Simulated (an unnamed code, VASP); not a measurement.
## Two plane-wave programs on HfTe2H

Contents of INCAR:

```
SYSTEM = HfTe2H
PREC = Accurate ; ENCUT = 400
EDIFF = 1E-6 ; ISMEAR = 0
SIGMA = 0.05 ; LREAL = .False.
LASPH = .True. ; NELM = 200
ALGO = Normal ; ISIF = 2
LWAVE = .False. ; LCHARG = .False.
ISPIN = 2 ; MAGMOM = 0 0 0 1
LORBIT = 11 ; LMAXMIX = 4
LDIPOL = .True. ; IDIPOL = 3
DIPOL = 0.5 0.5 0.341 ; GGA = PE
IVDW = 12 ; NBANDS = 24
GGA_COMPAT = .False. ; NELMDL = -8
```

Contents of KPOINTS:

```
Automatic mesh
0
Gamma
  9 9 1
  0 0 0
```

File POSCAR:

```
HfTe2H
1.0
    3.8655174098      0.0000000000      0.0000000000
   -1.9327587049      3.3476362757      0.0000000000
    0.0000000000      0.0000000000     20.7091257610
Hf Te H
1 2 1
Direct
    0.0000000000      0.0000000000      0.2827044921
    0.3333333333      0.6666666667      0.3722574217
    0.3333333333      0.6666666667      0.1931515626
    0.5000000000      1.0000000000      0.5171210936
```

Input for the unnamed code:

```yaml
crystal:
  lattice:
    - [3.8655174098, 0.0, 0.0]
    - [-1.9327587049, 3.3476362757, 0.0]
    - [0.0, 0.0, 20.709125761]
  atoms:
    - { symbol: Hf, position: [0.0, 0.0, 0.2827044921] }
    - { symbol: Te, position: [0.3333333333, 0.6666666667, 0.3722574217] }
    - { symbol: Te, position: [0.3333333333, 0.6666666667, 0.1931515626] }
    - { symbol: H, position: [0.5, 1.0, 0.5171210936], spin: 1.0 }
basis:
  ecutwfc: 420
kpoints:
  mp_grid: { grid: [9, 9, 1] }
hamiltonian:
  xc: pbe
  pseudopotentials: { kind: paw, paw: { folder: soft_1 } }
  dispersion: d3bj
scf:
  occupations: { method: gaussian, width: 0.05 }
output:
  forces: true
  eigenvalues: true
  populations: true
magnetization:
  spin_polarized: true
efield:
  axis: 3
  dipole_correction: true
  ramp_width: 0.04
```

Alike in both runs: task single point; functional PBE; dispersion D3(BJ); k mesh 9 × 9 × 1; occupations gaussian, width 0.05 eV; collinear spin.

|  | VASP | unnamed code |
| --- | --- | --- |
| version | VASP 6.6.1 | unnamed code |
| potentials or method | VASP PAW PBE potentials, release 64 (Hf_pv, Te, H) | scalar-relativistic, plane waves, PAW |
| plane-wave cutoff (eV) | 400 | 420 |
| valence electrons in the cell | 23 | 59 |

The unnamed code gave:

| Property | Result |
| --- | --- |
| gap on the k mesh at the Fermi level (eV) | 0.23 |
| least direct gap on the mesh (eV) | 0.65 |
| rms of the force components (eV/Å) | 0.017 |
| net moment per atom (μB) | 0.25 |
| size of the moment on the site where the two differ most (μB) | 0.87 |

**Question.** Which values does VASP return?

**Answer.** gap on the k mesh at the Fermi level (eV): 0.24; least direct gap on the mesh (eV): 0.65; rms of the force components (eV/Å): 0.018; net moment per atom (μB): 0.25; size of the moment on the site where the two differ most (μB): 0.37.

Site moments also hang on the region over which each program counts them. Atom by atom the forces differ by 0.007 eV/Å (rms over components). VASP's potentials hold 23 valence electrons a cell and the unnamed code's 59, so a difference there can come from the potentials and not from the codes. The unnamed code's warnings: stability check not made.

Spin-orbit coupling is off throughout.

Run times:

- unnamed code: 76 s of wall time on 1 thread of an Arm Neoverse V1, started by `dft run input.yaml --threads 1 --pin off --max-ram 3072MiB --backend cpu --events-out ev --progress --plain --runs-dir out`.

Each time is that of a single run on a shared host, so it is rough. A run may also have computed things that aren't shown. The unnamed code was a development build. These times show the scale of the cost.
